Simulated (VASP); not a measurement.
**Cs: single point with RPBE**

Crystal: Cs.

```
Cs
1.0
     9.12681    0.00000    0.00000
    -4.56340    7.90405    0.00000
     0.00000    0.00000    5.48554
Cs
3
Direct
  0.00000 0.00000 0.00000
  0.33333 0.66667 0.50000
  0.66667 0.33333 0.50000
```

This isn't the form of Cs at room conditions, which is bcc.

```
Program             : VASP 6.6.1
Task                : single point
Functional          : RPBE
Potentials or basis : VASP PAW PBE potentials, release 64 (Cs_sv)
Cutoff              : 520 eV
k mesh              : 5 × 5 × 6
Occupations         : fermi-dirac, width 0.1 eV
Spin                : no spin polarisation
```

```yaml
Pressure: 0.0 GPa
Band_gap_on_the_k_mesh: zero (an odd number of electrons rules out a gap without spin polarisation)
```

Levels at points of the mesh, in eV from the Fermi level:
```
           k point  band 11  band 12  band 13  band 14  band 15  band 16
(0.00, 0.00, 0.00)   -10.75   -10.73    -1.53     0.74     0.81     0.81
(0.00, 0.00, 0.50)   -10.75   -10.75    -0.20     0.01     0.83     0.83
```

It took 2.2 min on 1 thread of Intel(R) Xeon(R) Platinum 8488C (Sapphire Rapids) (shared host), peak memory 0.52 GiB.

Caveat: the PAW data sets were made with another functional, which shifts forces and pressure a little; spin-orbit coupling is left out, which moves the levels of the heavy elements.
